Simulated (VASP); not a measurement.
# WSe2 (P6_3/mmc) in VASP: notebook

Runs on WSe2. Level: r2SCAN. Tasks: single point.

Everything below comes from runs of VASP 6.6.1. Logs are shortened: lines on timing, memory, paths and dates and some standing lists are left out, and cuts for length are marked.

## (1) The cell of the first run

Symmetry: P6_3/mmc, No. 194, hexagonal system. Conventional cell: a = 3.348 Å, b = 3.348 Å, c = 13.655 Å, α = 90.00°, β = 90.00°, γ = 120.00°. W (site symmetry -6m2) has 6 Se at 2.54 Å and 6 W at 3.35 Å within 3.4 Å. Se (site symmetry 3m) has 3 W at 2.54 Å and 7 Se at 3.30 to 3.35 Å within 3.4 Å.

## (2) Single point, r2SCAN (biaxial strain in the a-b plane: +1.0 %, then relaxed in part)

Input file POSCAR:

```
WSe2
1.0
    3.3482667925      0.0000000000      0.0000000000
   -1.6741333962      2.8996841009      0.0000000000
    0.0000000000      0.0000000000     13.6553452975
W Se
2 4
Direct
    0.6666666667      0.3333333333      0.7500000000
    0.3333333333      0.6666666667      0.2500000000
    0.3333333333      0.6666666667      0.8708352193
    0.6666666667      0.3333333333      0.3708352193
    0.3333333333      0.6666666667      0.6291647807
    0.6666666667      0.3333333333      0.1291647807
```

Input file INCAR.step1:

```
PREC = Accurate
ENCUT = 520
ISMEAR = 0
SIGMA = 0.02
LREAL = F
LASPH = T
NELM = 100
NBANDS = 35
GGA = PE
ALGO = Normal
EDIFF = 1E-4
LWAVE = T
LCHARG = F
```

Input file INCAR.step2:

```
PREC = Accurate
ENCUT = 520
EDIFF = 1E-6
ISMEAR = 0
SIGMA = 0.02
LREAL = F
LASPH = T
NELM = 100
ALGO = Normal
ISIF = 2
LWAVE = F
LCHARG = F
METAGGA = R2SCAN
LMIXTAU = T
NBANDS = 35
ISTART = 1
```

Input file KPOINTS:

```
Automatic mesh
0
Gamma
  12 12 2
```

Potentials or basis: VASP PAW PBE potentials, release 64 (W_sv, Se).

Launch:

```console
cat potpaw_PBE.64/W_sv/POTCAR potpaw_PBE.64/Se/POTCAR > POTCAR
cp INCAR.step1 INCAR
mpirun -np 1 vasp_std > vasp.out
cp INCAR.step2 INCAR
mpirun -np 1 vasp_std > vasp.out
```

OUTCAR:

```text
PREC = Accurate
   ENCUT = 520
   EDIFF = 1E-6
   ISMEAR = 0
   LREAL = F
   LASPH = T
   NELM = 100
   ISIF = 2
   METAGGA = R2SCAN
   ISTART = 1

 ion  position               nearest neighbor table
   1  0.667  0.333  0.750-   3 2.54   5 2.54   3 2.54   5 2.54   3 2.54   5 2.54
   2  0.333  0.667  0.250-   4 2.54   6 2.54   4 2.54   6 2.54   4 2.54   6 2.54
   3  0.333  0.667  0.871-   1 2.54   1 2.54   1 2.54
   4  0.667  0.333  0.371-   2 2.54   2 2.54   2 2.54
   5  0.333  0.667  0.629-   1 2.54   1 2.54   1 2.54
   6  0.667  0.333  0.129-   2 2.54   2 2.54   2 2.54

  LATTYP: Found a hexagonal cell.
 ALAT       =     3.3482667925
 C/A-ratio  =     4.0783325057

  Lattice vectors:

 A1 = (   3.3482667925,   0.0000000000,   0.0000000000)
 A2 = (  -1.6741333962,   2.8996841009,   0.0000000000)
 A3 = (   0.0000000000,   0.0000000000,  13.6553452975)

Analysis of symmetry for initial positions (statically):
=====================================================================
 Subroutine PRICEL returns:
 Original cell was already a primitive cell.

 Routine SETGRP: Setting up the symmetry group for a
 hexagonal supercell.

 Subroutine GETGRP returns: Found 24 space group operations
 (whereof 12 operations were pure point group operations)
 out of a pool of 24 trial point group operations.

The static configuration has the point symmetry D_3d.
 The point group associated with its full space group is D_6h.

Analysis of symmetry for dynamics (positions and initial velocities):
=====================================================================
 Subroutine PRICEL returns:
 Original cell was already a primitive cell.

 Routine SETGRP: Setting up the symmetry group for a
 hexagonal supercell.

 Subroutine GETGRP returns: Found 24 space group operations
 (whereof 12 operations were pure point group operations)
 out of a pool of 24 trial point group operations.

The dynamic configuration has the point symmetry D_3d.
 The point group associated with its full space group is D_6h.

 Subroutine INISYM returns: Found 24 space group operations
 (whereof 12 operations are pure point group operations),
 and found     1 'primitive' translations

----------------------------------------------------------------------------------------

                                     Primitive cell

  volume of cell :     132.5786

  direct lattice vectors                    reciprocal lattice vectors
     3.348266793  0.000000000  0.000000000     0.298661983  0.172432576  0.000000000
    -1.674133396  2.899684101  0.000000000     0.000000000  0.344865153  0.000000000
     0.000000000  0.000000000 13.655345298     0.000000000  0.000000000  0.073231396

  length of vectors
     3.348266793  3.348266792 13.655345298     0.344865153  0.344865153  0.073231396

  position of ions in fractional coordinates (direct lattice)
     0.666666667  0.333333333  0.750000000
     0.333333333  0.666666667  0.250000000
     0.333333333  0.666666667  0.870835219
     0.666666667  0.333333333  0.370835219
     0.333333333  0.666666667  0.629164781
     0.666666667  0.333333333  0.129164781

  ion indices of the primitive-cell ions
   primitive index   ion index
                 1           1
                 2           2
                 3           3
                 4           4
                 5           5
                 6           6

----------------------------------------------------------------------------------------

 KPOINTS: Automatic mesh

Automatic generation of k-mesh.
 Grid dimensions read from file:
 generate k-points for:   12   12    2

 Generating k-lattice:

  Cartesian coordinates                     Fractional coordinates (reciprocal lattice)
     0.024888499  0.014369381  0.000000000     0.083333333  0.000000000  0.000000000
     0.000000000  0.028738763  0.000000000     0.000000000  0.083333333  0.000000000
     0.000000000  0.000000000  0.036615698     0.000000000  0.000000000  0.500000000

  Length of vectors
     0.028738763  0.028738763  0.036615698

  Shift w.r.t. Gamma in fractional coordinates (k-lattice)
     0.000000000  0.000000000  0.000000000

 Subroutine IBZKPT returns following result:
 ===========================================

 Found     38 irreducible k-points:

 Following reciprocal coordinates:
            Coordinates               Weight
  0.000000  0.000000  0.000000      1.000000
  0.083333 -0.000000  0.000000      6.000000
  0.166667  0.000000  0.000000      6.000000
  0.250000 -0.000000  0.000000      6.000000
  0.333333  0.000000  0.000000      6.000000
  0.416667 -0.000000  0.000000      6.000000
[... 16 lines left out ...]
  0.250000 -0.000000  0.500000      6.000000
  0.333333  0.000000  0.500000      6.000000
 [... further k-points ...]
   k-points           NKPTS =     38   k-points in BZ     NKDIM =     38   number of bands    NBANDS=     35
   number of dos      NEDOS =    301   number of ions     NIONS =      6
   total plane-waves  NPLWV =  84672
   dimension x,y,z NGX =    28 NGY =   28 NGZ =  108
   dimension x,y,z NGXF=    56 NGYF=   56 NGZF=  216
   ions per type =               2   4
   NGX,Y,Z   is equivalent  to a cutoff of  13.90, 13.90, 13.15 a.u.
   NGXF,Y,Z  is equivalent  to a cutoff of  27.80, 27.80, 26.30 a.u.
 SYSTEM =  unknown system
   PREC   = accura    normal or accurate (medium, high low for compatibility)
   ISTART =      1    job   : 0-new  1-cont  2-samecut
   ICHARG =      0    charge: 1-file 2-atom 10-const
   ISPIN  =      1    spin polarized calculation?
   LNONCOLLINEAR =      F non collinear calculations
   LSORBIT =      F    spin-orbit coupling
   LASPH  =      T    aspherical Exc in radial PAW
   ENCUT  =  520.0 eV  38.22 Ry    6.18 a.u.   6.23  6.23 25.39*2*pi/ulx,y,z
   NELM   =    100;   NELMIN=  2; NELMDL=  0     # of ELM steps
   EDIFF  = 0.1E-05   stopping-criterion for ELM
   LREAL  =      F    real-space projection
   EDIFFG = 0.1E-04   stopping-criterion for IOM
   NSW    =      0    number of steps for IOM
   IBRION =     -1    ionic relax: 0-MD 1-quasi-New 2-CG
   NFREE  =      0    steps in history (QN), initial steepest desc. (CG)
   ISIF   =      2    stress and relaxation
   ISYM   =      2    0-nonsym 1-usesym 2-fastsym
   POTIM  = 0.5000    time-step for ionic-motion
   TEBEG  =    0.0;   TEEND  =   0.0 temperature during run
   PSTRESS=    0.0 pullay stress
   NELECT =      52.0000    total number of electrons
   NUPDOWN=      -1.0000    fix difference up-down
   EMIN   =  10.00;   EMAX   =-10.00  energy-range for DOS
   EFERMI =   0.00;   METHOD = LEGACY
   ISMEAR =     0;   SIGMA  =   0.02  broadening in eV -4-tet -1-fermi 0-gaus
   EFERMI_NEDOS =   21; number of points for ismear=-14 and -15
   IALGO  =     38    algorithm
   IMIX   =      4    mixing-type and parameters
     AMIX     =   0.40;   BMIX     =  1.00
     AMIX_MAG =   1.60;   BMIX_MAG =  1.00
  volume/ion in A,a.u.               =      22.10       149.11
  Fermi-wavevector in a.u.,A,eV,Ry     =   1.198353  2.264559 19.538648  1.436050
  Thomas-Fermi vector in A             =   2.334244
   LORBIT       =      0    0 simple, 1 ext, 2 COOP (PROOUT), +10 PAW based schemes
   METAGGA = R2SCAN    functional components
   LHFCALC =     F    Hartree Fock is set to
   AEXX    =    0.0000 exact exchange contribution
   IVDW    =     0    specifies the selected vdW correction
   LEPSILON=     F    determine dielectric tensor
   LRPA    =     F    only Hartree local field effects (RPA)
 non-spin polarized calculation
 Gauss-broadening in eV      SIGMA  =   0.02
  energy-cutoff  :      520.00
  volume of cell :      132.58
 maximum number of plane-waves:      3586
 NGX is ok and might be reduce to    28

 number of electron      51.9999996 magnetization

 Free energy of the ion-electron system (eV)
  ---------------------------------------------------
  ext. energy  EPLUGINS =         0.00000000
  ---------------------------------------------------
  free energy    TOTEN  =      -163.57838898 eV

  energy without entropy =     -163.57838898  energy(sigma->0) =     -163.57838898

 E-fermi :   5.3861     XC(G=0): -10.8212

 val. band max:        5.1362346433   @ k =   0.0000   0.0000   0.0000
 cond. band min:       6.3352354840   @ k =   0.3333   0.3333   0.0000
 fundamental gap:      1.1990008407
 Fermi energy:         5.3861269723

 k-point     1 :       0.0000    0.0000    0.0000
  band No.  band energies     occupation
      1     -71.2146      2.00000
      2     -71.2146      2.00000
      3     -34.7696      2.00000
      4     -34.7696      2.00000
      5     -34.6990      2.00000
      6     -34.6990      2.00000
[... 27 lines left out ...]
     34       8.0759      0.00000
     35       9.7969      0.00000

 k-point     2 :       0.0833   -0.0000    0.0000
  band No.  band energies     occupation
      1     -71.2140      2.00000
      2     -71.2140      2.00000
      3     -34.7669      2.00000
      4     -34.7669      2.00000
      5     -34.7131      2.00000
      6     -34.7131      2.00000
[... 27 lines left out ...]
     34       8.0295      0.00000
     35      10.3723      0.00000

 k-point     3 :       0.1667    0.0000    0.0000
  band No.  band energies     occupation
      1     -71.2123      2.00000
      2     -71.2123      2.00000
      3     -34.7594      2.00000
      4     -34.7594      2.00000
      5     -34.7515      2.00000
      6     -34.7515      2.00000
[... 27 lines left out ...]
     34       8.4784      0.00000
     35      11.3030      0.00000
[... 723 lines left out ...]
 k-point    23 :       0.2500   -0.0000    0.5000
  band No.  band energies     occupation
      1     -71.2100      2.00000
      2     -71.2100      2.00000
      3     -34.8034      2.00000
      4     -34.8034      2.00000
      5     -34.7492      2.00000
      6     -34.7492      2.00000
[... 27 lines left out ...]
     34       8.8691      0.00000
     35      11.9104      0.00000

 k-point    24 :       0.3333    0.0000    0.5000
  band No.  band energies     occupation
      1     -71.2077      2.00000
      2     -71.2077      2.00000
      3     -34.8548      2.00000
      4     -34.8548      2.00000
      5     -34.7389      2.00000
      6     -34.7389      2.00000
[... 27 lines left out ...]
     34       9.1832      0.00000
     35      11.1831      0.00000

 [... further k-points ...]

------------------------ aborting loop because EDIFF is reached ----------------------------------------

  FORCE on cell =-STRESS in cart. coord.  units (eV):
  Direction    XX          YY          ZZ          XY          YZ          ZX
  --------------------------------------------------------------------------------------
  -------------------------------------------------------------------------------------
  Total       -1.5797249     -1.5797249      0.2625730     -0.0000000     -0.0000000      0.0000000
  in kB      -19.0905577    -19.0905577      3.1731247     -0.0000000     -0.0000000      0.0000000
  external PRESSURE =     -11.6693303 kB  Pullay stress =       0.0000000 kB

 VOLUME and BASIS-vectors are now :
 -----------------------------------------------------------------------------
  energy-cutoff  :      520.00
  volume of cell :      132.58
      direct lattice vectors                 reciprocal lattice vectors
     3.348266793  0.000000000  0.000000000     0.298661983  0.172432576  0.000000000
    -1.674133396  2.899684101  0.000000000     0.000000000  0.344865153  0.000000000
     0.000000000  0.000000000 13.655345298     0.000000000  0.000000000  0.073231396

 POSITION                                       TOTAL-FORCE (eV/Angst)
 -----------------------------------------------------------------------------------
      1.67413      0.96656     10.24151         0.000000     -0.000000      0.000000
     -0.00000      1.93312      3.41384        -0.000000      0.000000      0.000000
     -0.00000      1.93312     11.89156        -0.000000     -0.000000      0.042261
      1.67413      0.96656      5.06388        -0.000000      0.000000      0.042261
     -0.00000      1.93312      8.59146         0.000000     -0.000000     -0.042261
      1.67413      0.96656      1.76379        -0.000000      0.000000     -0.042261
 -----------------------------------------------------------------------------------
    total drift:                               -0.000000      0.000000     -0.000000

  FREE ENERGIE OF THE ION-ELECTRON SYSTEM (eV)
  ---------------------------------------------------
  free  energy   TOTEN  =      -163.5783889819 eV

  energy  without entropy=     -163.5783889819  energy(sigma->0) =     -163.57838898
```

It took 22 min on 1 thread of Intel Xeon 8259CL, shared host; peak memory 0.4 GiB.

What came out:

* Free energy: -163.5784 eV
* Pressure: -1.2 GPa
* Largest force: 0.042 eV/Å
* Band gap on the k mesh: 1.20 eV (least direct gap 1.46 eV)

Forces on the atoms (eV/Å):
```
W    0.000  0.000  0.000
W    0.000  0.000  0.000
Se   0.000  0.000  0.042
Se   0.000  0.000  0.042
Se   0.000  0.000 -0.042
Se   0.000  0.000 -0.042
```

Caveat: the cell differs from its parent crystal (biaxial strain in the a-b plane: +1.0 %, then relaxed in part); the PAW data sets were made with another functional, which shifts forces and pressure a little; spin-orbit coupling is left out, which moves the levels of the heavy elements.

## (3) Single point, r2SCAN (biaxial strain in the a-b plane: +3.0 %, then relaxed in part)

Input file POSCAR:

```
WSe2
1.0
    3.4145691052      0.0000000000      0.0000000000
   -1.7072845526      2.9571035881      0.0000000000
    0.0000000000      0.0000000000     13.5316160823
W Se
2 4
Direct
    0.6666666667      0.3333333333      0.7500000000
    0.3333333333      0.6666666667      0.2500000000
    0.3333333333      0.6666666667      0.8703078382
    0.6666666667      0.3333333333      0.3703078382
    0.3333333333      0.6666666667      0.6296921618
    0.6666666667      0.3333333333      0.1296921618
```

Input file INCAR.step1:

```
SYSTEM = WSe2
  ALGO = Normal
  EDIFF = 1E-4
  ENCUT = 520
  GGA = PE
  ISMEAR = 0
  LASPH = .TRUE.
  LCHARG = .FALSE.
  LREAL = .FALSE.
  LWAVE = .TRUE.
  NBANDS = 35
  NELM = 100
  PREC = Accurate
  SIGMA = 0.02
```

Input file INCAR.step2:

```
SYSTEM = WSe2
  ALGO = Normal
  EDIFF = 1E-6
  ENCUT = 520
  ISIF = 2
  ISMEAR = 0
  ISTART = 1
  LASPH = .TRUE.
  LCHARG = .FALSE.
  LMIXTAU = .TRUE.
  LREAL = .FALSE.
  LWAVE = .FALSE.
  METAGGA = R2SCAN
  NBANDS = 35
  NELM = 100
  PREC = Accurate
  SIGMA = 0.02
```

Input file KPOINTS:

```
k-points
0
G
  12 12 2
  0 0 0
```

Potentials or basis: VASP PAW PBE potentials, release 64 (W_sv, Se).

Launch:

```console
cat potpaw_PBE.64/W_sv/POTCAR potpaw_PBE.64/Se/POTCAR > POTCAR
cp INCAR.step1 INCAR
mpirun -np 1 vasp_std > vasp.out
cp INCAR.step2 INCAR
mpirun -np 1 vasp_std > vasp.out
```

It took 25 min on 1 thread of Intel Xeon 8259CL, shared host; peak memory 0.4 GiB.

It converged, with:

| Item | Value |
| --- | --- |
| Free energy | -163.4457 eV |
| Pressure | -3.8 GPa |
| Largest force | 0.038 eV/Å |
| Band gap on the k mesh | 0.81 eV (least direct gap 1.26 eV) |

Forces on the atoms (eV/Å):
```
W    0.000  0.000  0.000
W    0.000  0.000  0.000
Se   0.000  0.000  0.038
Se   0.000  0.000  0.038
Se   0.000  0.000 -0.038
Se   0.000  0.000 -0.038
```

Stress tensor (GPa, compression positive):
```
-5.89  0.00  0.00
 0.00 -5.89  0.00
 0.00  0.00  0.27
```

Levels at points of the mesh, in eV from the valence-band top:
| k point | band 23 | band 24 | band 25 | band 26 | band 27 | band 28 | band 29 | band 30 |
| --- | --- | --- | --- | --- | --- | --- | --- | --- |
| (0.00, 0.00, 0.00) | -2.05 | -1.34 | -0.72 | 0.00 | 2.37 | 2.37 | 2.39 | 2.39 |
| (0.50, 0.00, 0.00) | -1.89 | -1.78 | -1.43 | -1.32 | 1.68 | 1.70 | 2.04 | 2.12 |
| (0.00, 0.00, 0.50) | -2.07 | -2.07 | -0.19 | -0.19 | 2.38 | 2.38 | 2.38 | 2.38 |
| (0.50, 0.00, 0.50) | -1.83 | -1.83 | -1.37 | -1.37 | 1.69 | 1.69 | 2.08 | 2.08 |

Caveat: the cell differs from its parent crystal (biaxial strain in the a-b plane: +3.0 %, then relaxed in part); the stress differs along the axes, from -6 to 0 GPa; the PAW data sets were made with another functional, which shifts forces and pressure a little; spin-orbit coupling is left out, which moves the levels of the heavy elements.

## (4) Single point, r2SCAN

This run uses another cell than the first one, of 22.77 Å³/atom.

POSCAR is that of step 3.

Input file INCAR.step1:

```
ALGO = Normal ; EDIFF = 1E-4
ENCUT = 520 ; GGA = PE
ISMEAR = 0 ; LASPH = True
LCHARG = False ; LREAL = False
LWAVE = True ; NBANDS = 35
NELM = 80 ; PREC = Accurate
SIGMA = 0.02
```

Input file INCAR.step2:

```
ALGO = Normal ; EDIFF = 1E-7
ENCUT = 520 ; ISIF = 2
ISMEAR = 0 ; ISTART = 1
LASPH = True ; LCHARG = True
LELF = True ; LMIXTAU = True
LREAL = False ; LVHAR = True
LWAVE = False ; METAGGA = R2SCAN
NBANDS = 35 ; NELM = 80
PREC = Accurate ; SIGMA = 0.02
```

Input file KPOINTS:

```
k-points
0
Gamma
  12 12 2
```

Launch:

```console
cat potpaw_PBE.64/W_sv/POTCAR potpaw_PBE.64/Se/POTCAR > POTCAR
cp INCAR.step1 INCAR
mpirun -np 1 vasp_std > vasp.out
cp INCAR.step2 INCAR
mpirun -np 1 vasp_std > vasp.out
```

Wall time 27 min (1 thread of Intel Xeon 8259CL, shared host); peak memory 0.41 GiB.

The run converged. Its results:

- Free energy: -163.4457 eV
- Pressure: -3.8 GPa
- Largest force: 0.038 eV/Å
- Band gap on the k mesh: 0.81 eV (least direct gap 1.26 eV)

Forces on the atoms (eV/Å):
```
W    0.000  0.000  0.000
W    0.000  0.000  0.000
Se   0.000  0.000  0.038
Se   0.000  0.000  0.038
Se   0.000  0.000 -0.038
Se   0.000  0.000 -0.038
```

Stress tensor (GPa, compression positive):
```
-5.89  0.00  0.00
 0.00 -5.89  0.00
 0.00  0.00  0.27
```

Levels at points of the mesh, in eV from the valence-band top:
| k point | band 22 | band 23 | band 24 | band 25 | band 26 | band 27 | band 28 | band 29 | band 30 | band 31 |
| --- | --- | --- | --- | --- | --- | --- | --- | --- | --- | --- |
| (0.00, 0.00, 0.00) | -2.05 | -2.05 | -1.34 | -0.72 | 0.00 | 2.37 | 2.37 | 2.39 | 2.39 | 2.58 |
| (0.50, 0.00, 0.00) | -2.37 | -1.89 | -1.78 | -1.43 | -1.32 | 1.68 | 1.70 | 2.04 | 2.12 | 3.13 |
| (0.00, 0.00, 0.50) | -2.07 | -2.07 | -2.07 | -0.19 | -0.19 | 2.38 | 2.38 | 2.38 | 2.38 | 2.64 |
| (0.50, 0.00, 0.50) | -2.43 | -1.83 | -1.83 | -1.37 | -1.37 | 1.69 | 1.69 | 2.08 | 2.08 | 3.43 |

Caveat: the stress differs along the axes, from -6 to 0 GPa; the PAW data sets were made with another functional, which shifts forces and pressure a little; spin-orbit coupling is left out, which moves the levels of the heavy elements.
